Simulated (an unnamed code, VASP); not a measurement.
**C in VASP and in the unnamed code**

```
C
1.0
     2.43149    0.00000    0.00000
    -1.21575    2.10573    0.00000
     0.00000    0.00000    8.59787
C
8
Direct
  0.00000 0.00000 0.09294
  0.00000 0.00000 0.59294
  0.00000 0.00000 0.40706
  0.00000 0.00000 0.90706
  0.33333 0.66667 0.15554
  0.66667 0.33333 0.65554
  0.33333 0.66667 0.34446
  0.66667 0.33333 0.84446
```

Change from the starting cell: mode 21 frozen in at +0.000 Å, strain +e along z and -e/2 along x and y +0.0467.

Alike in both runs: task single point; functional LDA; k mesh 12 × 12 × 4; occupations gaussian, width 0.05 eV; no spin polarisation.

|  | VASP | unnamed code |
| --- | --- | --- |
| version | VASP 6.6.1 | unnamed code |
| potentials or method | VASP PAW LDA potentials, release 64 (C), cutoff 520 eV | scalar-relativistic, plane waves, PAW |
| valence electrons in the cell | 32 | 32 |

```csv
,VASP,unnamed code,unnamed code less VASP
gap on the k mesh at the Fermi level (eV),3.64,3.64,0.000
least direct gap on the mesh (eV),3.64,3.64,0.000
pressure (GPa),5.2,3.4,-1.72
"traceless stress, the component that is largest in VASP (GPa)",-56.63,-56.35,+0.281
rms of the force components (eV/Å),0.020,0.020,+0.0001
```

LDA's correlation is that of Perdew and Zunger in VASP and of Perdew and Wang (1992) in the unnamed code. Atom by atom the forces differ by 0.016 eV/Å (rms over components).

Run times:

|  | VASP | unnamed code |
| --- | --- | --- |
| wall time | not given | 4 s |
| run on | 1 core | 2 threads |
| processor | AMD EPYC 7R43 (Zen 3) | Arm Neoverse N1 |
| launch command | `mpirun -np 1 vasp_std > vasp.out` | `dft run input.yaml --threads 2 --pin off --max-ram 4096MiB --backend cpu --events-out ev --progress --plain --runs-dir out` |

Each time is that of a single run on a host shared with other jobs, which can slow it. A time includes anything else that the run computed. The unnamed code was a development build.
